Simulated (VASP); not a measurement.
# Mn (P6_3/mmc) in VASP: further runs

Runs on Mn. Level: PBE. Tasks: single point.

Program: VASP 6.6.1. These are calculated values, not measurements. Logs are shortened: lines on timing, memory, paths and dates and some standing lists are left out, and cuts for length are marked.

## 1. The cell of the first run

The structure is hexagonal, space group P6_3/mmc (No. 194). The conventional cell has a = 2.549 Å, b = 2.549 Å, c = 8.227 Å, α = 90.00°, β = 90.00°, γ = 120.00°. Within 3.3 Å of Mn (site symmetry -3m) lie 12 Mn at 2.53 to 2.55 Å. Within 3.3 Å of Mn (site symmetry -6m2) lie 12 Mn at 2.53 to 2.55 Å.

This isn't the form of Mn at room conditions, which is a 58-atom cubic cell.

## 2. Single point, PBE (11.58 Å³/atom)

Contents of INCAR:

```
PREC     = Accurate       # precision mode
ENCUT    = 520            # plane-wave cutoff, eV
EDIFF    = 1E-6           # SCF threshold, eV
ISMEAR   = -1             # smearing method
SIGMA    = 0.1            # smearing width, eV
LREAL    = F              # projectors in reciprocal space
LASPH    = T              # aspherical terms in the spheres
NELM     = 100            # most SCF steps
ALGO     = Normal         # electronic algorithm
ISIF     = 2              # what is computed and relaxed
LWAVE    = F              # write WAVECAR
LCHARG   = F              # write CHGCAR
GGA      = PE             # functional
NBANDS   = 34             # bands
```

Contents of KPOINTS:

```
regular mesh
0
Gamma
  16 16 5
```

Contents of POSCAR:

```
Mn
1.0
    2.5494842479      0.0000000000      0.0000000000
   -1.2747421239      2.2079181252      0.0000000000
    0.0000000000      0.0000000000      8.2265749391
Mn
4
Direct
    1.0000000000      1.0000000000      0.0000000000
    1.0000000000      1.0000000000      0.5000000000
    0.3333333333      0.6666666667      0.2500000000
    0.6666666667      0.3333333333      0.7500000000
```

Potentials or basis: VASP PAW PBE potentials, release 64 (Mn_pv).

Command:

```
$ cat potpaw_PBE.64/Mn_pv/POTCAR > POTCAR
$ mpirun -np 1 vasp_std > vasp.out
```

OUTCAR:

```text
PREC = Accurate
   ENCUT = 520
   EDIFF = 1E-6
   ISMEAR = -1
   LREAL = F
   LASPH = T
   NELM = 100
   ISIF = 2
   GGA = PE

 ion  position               nearest neighbor table
   1  0.000  0.000  0.000-   3 2.53   4 2.53   3 2.53   4 2.53   4 2.53   3 2.53
   2  0.000  0.000  0.500-   3 2.53   4 2.53   3 2.53   4 2.53   4 2.53   3 2.53
   3  0.333  0.667  0.250-   1 2.53   2 2.53   1 2.53   2 2.53   1 2.53   2 2.53
   4  0.667  0.333  0.750-   1 2.53   2 2.53   1 2.53   2 2.53   1 2.53   2 2.53

  LATTYP: Found a hexagonal cell.
 ALAT       =     2.5494842479
 C/A-ratio  =     3.2267604500

  Lattice vectors:

 A1 = (   2.5494842479,   0.0000000000,   0.0000000000)
 A2 = (  -1.2747421239,   2.2079181252,   0.0000000000)
 A3 = (   0.0000000000,   0.0000000000,   8.2265749391)

Analysis of symmetry for initial positions (statically):
=====================================================================
 Subroutine PRICEL returns:
 Original cell was already a primitive cell.

 Routine SETGRP: Setting up the symmetry group for a
 hexagonal supercell.

 Subroutine GETGRP returns: Found 24 space group operations
 (whereof 12 operations were pure point group operations)
 out of a pool of 24 trial point group operations.

The static configuration has the point symmetry D_3d.
 The point group associated with its full space group is D_6h.

Analysis of symmetry for dynamics (positions and initial velocities):
=====================================================================
 Subroutine PRICEL returns:
 Original cell was already a primitive cell.

 Routine SETGRP: Setting up the symmetry group for a
 hexagonal supercell.

 Subroutine GETGRP returns: Found 24 space group operations
 (whereof 12 operations were pure point group operations)
 out of a pool of 24 trial point group operations.

The dynamic configuration has the point symmetry D_3d.
 The point group associated with its full space group is D_6h.

 Subroutine INISYM returns: Found 24 space group operations
 (whereof 12 operations are pure point group operations),
 and found     1 'primitive' translations

----------------------------------------------------------------------------------------

                                     Primitive cell

  volume of cell :      46.3078

  direct lattice vectors                    reciprocal lattice vectors
     2.549484248  0.000000000  0.000000000     0.392236195  0.226457673  0.000000000
    -1.274742124  2.207918125  0.000000000     0.000000000  0.452915345  0.000000000
     0.000000000  0.000000000  8.226574939     0.000000000  0.000000000  0.121557271

  length of vectors
     2.549484248  2.549484248  8.226574939     0.452915345  0.452915345  0.121557271

  position of ions in fractional coordinates (direct lattice)
     0.000000000  0.000000000  0.000000000
     0.000000000  0.000000000  0.500000000
     0.333333333  0.666666667  0.250000000
     0.666666667  0.333333333  0.750000000

  ion indices of the primitive-cell ions
   primitive index   ion index
                 1           1
                 2           2
                 3           3
                 4           4

----------------------------------------------------------------------------------------

 KPOINTS: regular mesh

Automatic generation of k-mesh.
 Grid dimensions read from file:
 generate k-points for:   16   16    5

 Generating k-lattice:

  Cartesian coordinates                     Fractional coordinates (reciprocal lattice)
     0.024514762  0.014153605  0.000000000     0.062500000  0.000000000  0.000000000
     0.000000000  0.028307209  0.000000000     0.000000000  0.062500000  0.000000000
     0.000000000  0.000000000  0.024311454     0.000000000  0.000000000  0.200000000

  Length of vectors
     0.028307209  0.028307209  0.024311454

  Shift w.r.t. Gamma in fractional coordinates (k-lattice)
     0.000000000  0.000000000  0.000000000

 Subroutine IBZKPT returns following result:
 ===========================================

 Found     90 irreducible k-points:

 Following reciprocal coordinates:
            Coordinates               Weight
  0.000000  0.000000  0.000000      1.000000
  0.062500 -0.000000  0.000000      6.000000
  0.125000 -0.000000  0.000000      6.000000
  0.187500 -0.000000  0.000000      6.000000
  0.250000 -0.000000  0.000000      6.000000
  0.312500 -0.000000  0.000000      6.000000
[... 16 lines left out ...]
  0.187500  0.187500  0.000000      6.000000
  0.250000  0.187500  0.000000     12.000000
 [... further k-points ...]
   k-points           NKPTS =     90   k-points in BZ     NKDIM =     90   number of bands    NBANDS=     34
   number of dos      NEDOS =    301   number of ions     NIONS =      4
   total plane-waves  NPLWV =  25600
   dimension x,y,z NGX =    20 NGY =   20 NGZ =   64
   dimension x,y,z NGXF=    40 NGYF=   40 NGZF=  128
   ions per type =               4
   NGX,Y,Z   is equivalent  to a cutoff of  13.04, 13.04, 12.93 a.u.
   NGXF,Y,Z  is equivalent  to a cutoff of  26.08, 26.08, 25.87 a.u.
 SYSTEM =  unknown system
   PREC   = accura    normal or accurate (medium, high low for compatibility)
   ISTART =      0    job   : 0-new  1-cont  2-samecut
   ICHARG =      2    charge: 1-file 2-atom 10-const
   ISPIN  =      1    spin polarized calculation?
   LNONCOLLINEAR =      F non collinear calculations
   LSORBIT =      F    spin-orbit coupling
   LASPH  =      T    aspherical Exc in radial PAW
   ENCUT  =  520.0 eV  38.22 Ry    6.18 a.u.   4.74  4.74 15.30*2*pi/ulx,y,z
   NELM   =    100;   NELMIN=  2; NELMDL= -5     # of ELM steps
   EDIFF  = 0.1E-05   stopping-criterion for ELM
   LREAL  =      F    real-space projection
[... 7 lines left out ...]
   TEBEG  =    0.0;   TEEND  =   0.0 temperature during run
   PSTRESS=    0.0 pullay stress
   NELECT =      52.0000    total number of electrons
   NUPDOWN=      -1.0000    fix difference up-down
   EMIN   =  10.00;   EMAX   =-10.00  energy-range for DOS
   EFERMI =   0.00;   METHOD = LEGACY
   ISMEAR =    -1;   SIGMA  =   0.10  broadening in eV -4-tet -1-fermi 0-gaus
   EFERMI_NEDOS =   21; number of points for ismear=-14 and -15
   IALGO  =     38    algorithm
   IMIX   =      4    mixing-type and parameters
     AMIX     =   0.40;   BMIX     =  1.00
     AMIX_MAG =   1.60;   BMIX_MAG =  1.00
  volume/ion in A,a.u.               =      11.58        78.13
  Fermi-wavevector in a.u.,A,eV,Ry     =   1.701601  3.215560 39.394951  2.895447
  Thomas-Fermi vector in A             =   2.781524
   LORBIT       =      0    0 simple, 1 ext, 2 COOP (PROOUT), +10 PAW based schemes
   GGA     = PE    functional components
   LHFCALC =     F    Hartree Fock is set to
   AEXX    =    0.0000 exact exchange contribution
   IVDW    =     0    specifies the selected vdW correction
   LEPSILON=     F    determine dielectric tensor
   LRPA    =     F    only Hartree local field effects (RPA)
 non-spin polarized calculation
  energy-cutoff  :      520.00
  volume of cell :       46.31
 maximum number of plane-waves:      1267
 NGX is ok and might be reduce to    20
   NGX =  9   NGY =  9   NGZ = 31

 number of electron      51.9999987 magnetization

 Free energy of the ion-electron system (eV)
  ---------------------------------------------------
  ext. energy  EPLUGINS =         0.00000000
  ---------------------------------------------------
  free energy    TOTEN  =       -35.65759647 eV

  energy without entropy =      -35.45962762  energy(sigma->0) =      -35.55861204

 E-fermi :   9.4192     XC(G=0): -13.5750

 val. band max:        9.4171589223   @ k =   0.1250   0.0625   0.2000
 cond. band min:       9.4232632306   @ k =   0.3125  -0.0000   0.0000
 fundamental gap:      0.0061043082
 Fermi energy:         9.4192290135

 k-point     1 :       0.0000    0.0000    0.0000
  band No.  band energies     occupation
      1     -38.8156      2.00000
      2     -38.5434      2.00000
      3     -38.4843      2.00000
      4     -38.2948      2.00000
      5     -38.2948      2.00000
      6     -38.2551      2.00000
[... 26 lines left out ...]
     33      10.4406      0.00007
     34      10.4406      0.00007

 k-point     2 :       0.0625   -0.0000    0.0000
  band No.  band energies     occupation
      1     -38.8081      2.00000
      2     -38.5453      2.00000
      3     -38.4872      2.00000
      4     -38.3112      2.00000
      5     -38.3002      2.00000
      6     -38.2675      2.00000
[... 26 lines left out ...]
     33      10.4315      0.00008
     34      10.4830      0.00005

 k-point     3 :       0.1250   -0.0000    0.0000
  band No.  band energies     occupation
      1     -38.7861      2.00000
      2     -38.5530      2.00000
      3     -38.4995      2.00000
      4     -38.3566      2.00000
      5     -38.3152      2.00000
      6     -38.3006      2.00000
[... 26 lines left out ...]
     33      10.4370      0.00008
     34      10.6155      0.00001

 k-point     4 :       0.1875   -0.0000    0.0000
  band No.  band energies     occupation
      1     -38.7520      2.00000
      2     -38.5727      2.00000
      3     -38.5309      2.00000
      4     -38.4217      2.00000
      5     -38.3601      2.00000
      6     -38.3416      2.00000
[... 26 lines left out ...]
     33      10.7436      0.00000
     34      10.8281      0.00000

 k-point     5 :       0.2500   -0.0000    0.0000
  band No.  band energies     occupation
      1     -38.7114      2.00000
      2     -38.6080      2.00000
      3     -38.5877      2.00000
      4     -38.4953      2.00000
      5     -38.4457      2.00000
      6     -38.3751      2.00000
[... 621 lines left out ...]
 k-point    22 :       0.4375    0.1250    0.0000
  band No.  band energies     occupation
      1     -38.7640      2.00000
      2     -38.7620      2.00000
      3     -38.6635      2.00000
      4     -38.6529      2.00000
      5     -38.5047      2.00000
      6     -38.4708      2.00000
[... 26 lines left out ...]
     33      12.5855      0.00000
     34      13.4232      0.00000

 k-point    23 :       0.1875    0.1875    0.0000
  band No.  band energies     occupation
      1     -38.6589      2.00000
      2     -38.6503      2.00000
      3     -38.6405      2.00000
      4     -38.5555      2.00000
      5     -38.5383      2.00000
      6     -38.4291      2.00000
[... 26 lines left out ...]
     33      11.1331      0.00000
     34      11.6453      0.00000

 k-point    24 :       0.2500    0.1875    0.0000
  band No.  band energies     occupation
      1     -38.6935      2.00000
      2     -38.6808      2.00000
      3     -38.6069      2.00000
      4     -38.6018      2.00000
      5     -38.5820      2.00000
      6     -38.4630      2.00000
[... 26 lines left out ...]
     33      11.7472      0.00000
     34      12.4218      0.00000

 [... further k-points ...]

------------------------ aborting loop because EDIFF is reached ----------------------------------------

  FORCE on cell =-STRESS in cart. coord.  units (eV):
  Direction    XX          YY          ZZ          XY          YZ          ZX
  --------------------------------------------------------------------------------------
  -------------------------------------------------------------------------------------
  Total       -5.2130418     -5.2130418     -5.2754443     -0.0000000      0.0000000      0.0000000
  in kB     -180.3629922   -180.3629922   -182.5220207     -0.0000000      0.0000000      0.0000000
  external PRESSURE =    -181.0826684 kB  Pullay stress =       0.0000000 kB

 VOLUME and BASIS-vectors are now :
 -----------------------------------------------------------------------------
  energy-cutoff  :      520.00
  volume of cell :       46.31
      direct lattice vectors                 reciprocal lattice vectors
     2.549484248  0.000000000  0.000000000     0.392236195  0.226457673  0.000000000
    -1.274742124  2.207918125  0.000000000     0.000000000  0.452915345  0.000000000
     0.000000000  0.000000000  8.226574939     0.000000000  0.000000000  0.121557271

 POSITION                                       TOTAL-FORCE (eV/Angst)
 -----------------------------------------------------------------------------------
      0.00000      0.00000      0.00000         0.000000      0.000000     -0.000000
      0.00000      0.00000      4.11329         0.000000      0.000000     -0.000000
     -0.00000      1.47195      2.05664         0.000000     -0.000000     -0.000000
      1.27474      0.73597      6.16993        -0.000000      0.000000      0.000000
 -----------------------------------------------------------------------------------
    total drift:                                0.000000     -0.000000      0.000000

  FREE ENERGIE OF THE ION-ELECTRON SYSTEM (eV)
  ---------------------------------------------------
  free  energy   TOTEN  =       -35.6575964652 eV

  energy  without entropy=      -35.4596276178  energy(sigma->0) =      -35.55861204
```

It took 70 s on 1 thread of AMD EPYC 9R45 (Zen 5), shared host; peak memory 0.2 GiB.

Results:

```yaml
Free_energy: -35.6576 eV
Pressure: -18.1 GPa
Band_gap_on_the_k_mesh: zero (bands 26 and 27 overlap by 1.96 eV)
```

Caveat: the cell stands under tension; the run has no spin polarisation.

## 3. Single point, PBE (12.01 Å³/atom)

This run uses another cell than the first one, of 12.01 Å³/atom.

Contents of INCAR:

```
SYSTEM = Mn
ALGO = Normal ; EDIFF = 1E-6
ENCUT = 520 ; GGA = PE
ISIF = 2 ; ISMEAR = -1
LASPH = .TRUE. ; LCHARG = .FALSE.
LREAL = .FALSE. ; LWAVE = .FALSE.
NBANDS = 34 ; NELM = 80
PREC = Accurate ; SIGMA = 0.1
```

Contents of KPOINTS:

```
k-points
0
G
  16 16 5
  0 0 0
```

Contents of POSCAR:

```
Mn
1.0
    2.5805785837      0.0000000000      0.0000000000
   -1.2902892918      2.2348466100      0.0000000000
    0.0000000000      0.0000000000      8.3269089121
Mn
4
Direct
    1.0000000000      1.0000000000      0.0000000000
    1.0000000000      1.0000000000      0.5000000000
    0.3333333333      0.6666666667      0.2500000000
    0.6666666667      0.3333333333      0.7500000000
```

Potentials or basis: VASP PAW PBE potentials, release 64 (Mn_pv).

Command:

```
$ cat potpaw_PBE.64/Mn_pv/POTCAR > POTCAR
$ mpirun -np 1 vasp_std > vasp.out
```

Wall time 70 s (1 thread of AMD EPYC 9R45 (Zen 5), shared host); peak memory 0.2 GiB.

The run converged. Its results:

- Free energy: -35.4287 eV
- Pressure: -24.5 GPa
- Band gap on the k mesh: zero (bands 26 and 27 overlap by 1.87 eV)

Stress tensor (GPa, compression positive):
```
-24.45   0.00   0.00
  0.00 -24.45   0.00
  0.00   0.00 -24.70
```

Levels at points of the mesh, in eV from the Fermi level:
| k point | band 24 | band 25 | band 26 | band 27 | band 28 | band 29 |
| --- | --- | --- | --- | --- | --- | --- |
| (0.00, 0.00, 0.00) | -0.65 | -0.65 | -0.59 | -0.59 | 0.21 | 0.21 |
| (0.50, 0.00, 0.00) | 0.10 | 0.11 | 1.15 | 1.48 | 1.48 | 1.56 |

Caveat: the cell stands under tension; the run has no spin polarisation. Spin polarisation is off, so any magnetic state and its effect on volume and gap are missing.

## 4. Single point, PBE, collinear spin, antiferromagnetic start

This run uses another cell than the first one, of 10.71 Å³/atom.

Contents of INCAR:

```
PREC = Accurate ; ENCUT = 500
EDIFF = 1E-6 ; ISMEAR = -1
SIGMA = 0.05 ; LREAL = F
LASPH = T ; NELM = 200
ALGO = Normal ; ISIF = 2
LWAVE = F ; LCHARG = F
ISPIN = 2 ; MAGMOM = 3 3 -3 -3
LORBIT = 11 ; LMAXMIX = 4
GGA = PE ; NBANDS = 38
GGA_COMPAT = F
```

Contents of KPOINTS:

```
regular mesh
0
Gamma
  19 19 5
```

Contents of POSCAR:

```
Mn
1.0
    2.4836719104      0.0000000000      0.0000000000
   -1.2418359552      2.1509229691      0.0000000000
    0.0000000000      0.0000000000      8.0163914900
Mn
4
Direct
    1.0000000000      1.0000000000      1.0000000000
    1.0000000000      1.0000000000      0.5000000000
    0.3333333333      0.6666666667      0.2500000000
    0.6666666667      0.3333333333      0.7500000000
```

Command:

```
$ cat potpaw_PBE.64/Mn_pv/POTCAR > POTCAR
$ mpirun -np 1 vasp_std > vasp.out
```

It took 6.5 min on 1 thread of Intel Xeon Platinum 8259CL at 2.50GHz (Skylake/Cascade Lake), shared host; peak memory 0.34 GiB.

It converged, with:

```
Free energy                                           : -35.8012 eV
Pressure                                              : 0.8 GPa
Net moment                                            : 0.11 μB per cell
Site moments                                          : Mn +0.45, -0.39 (each value once) μB
Valence electrons inside the program's atomic spheres : Mn 12.00, 11.99 (each value once)
```

Stress tensor (GPa, compression positive):
```
0.71 0.00 0.00
0.00 0.71 0.00
0.00 0.00 0.82
```

Levels at points of the mesh, in eV from the Fermi level:
Spin up:
```tsv
k point	band 23	band 24	band 25	band 26	band 27	band 28	band 29	band 30
(0.00, 0.00, 0.00)	-1.00	-0.79	-0.79	-0.61	-0.61	0.09	0.09	0.70
```
Spin down:
| k point | band 24 | band 25 | band 26 | band 27 | band 28 | band 29 |
| --- | --- | --- | --- | --- | --- | --- |
| (0.00, 0.00, 0.00) | -0.91 | -0.91 | -0.56 | -0.56 | 0.39 | 0.39 |

## 5. Summary

| spin | cell | k mesh | cutoff (eV) | smearing | gap on the mesh (eV) | pressure (GPa) |
| --- | --- | --- | --- | --- | --- | --- |
| off | a = 2.549, b = 2.549, c = 8.227 Å, angles 90.0, 90.0, 120.0°, 4 atoms | 16 × 16 × 5 | 520 | fermi-dirac 0.1 eV | none | -18.1 |
| off | a = 2.581, b = 2.581, c = 8.327 Å, angles 90.0, 90.0, 120.0°, 4 atoms | 16 × 16 × 5 | 520 | fermi-dirac 0.1 eV | none | -24.5 |
| collinear, antiferromagnetic start | a = 2.484, b = 2.484, c = 8.016 Å, angles 90.0, 90.0, 120.0°, 4 atoms | 19 × 19 × 5 | 500 | fermi-dirac 0.05 eV | none | 0.8 |

Alike in all rows: task single point; level PBE; potentials or basis VASP PAW PBE potentials, release 64 (Mn_pv).

Caveats: the cell stands under tension (at least some runs).

Absolute energies hang on the potentials; compare differences alone.
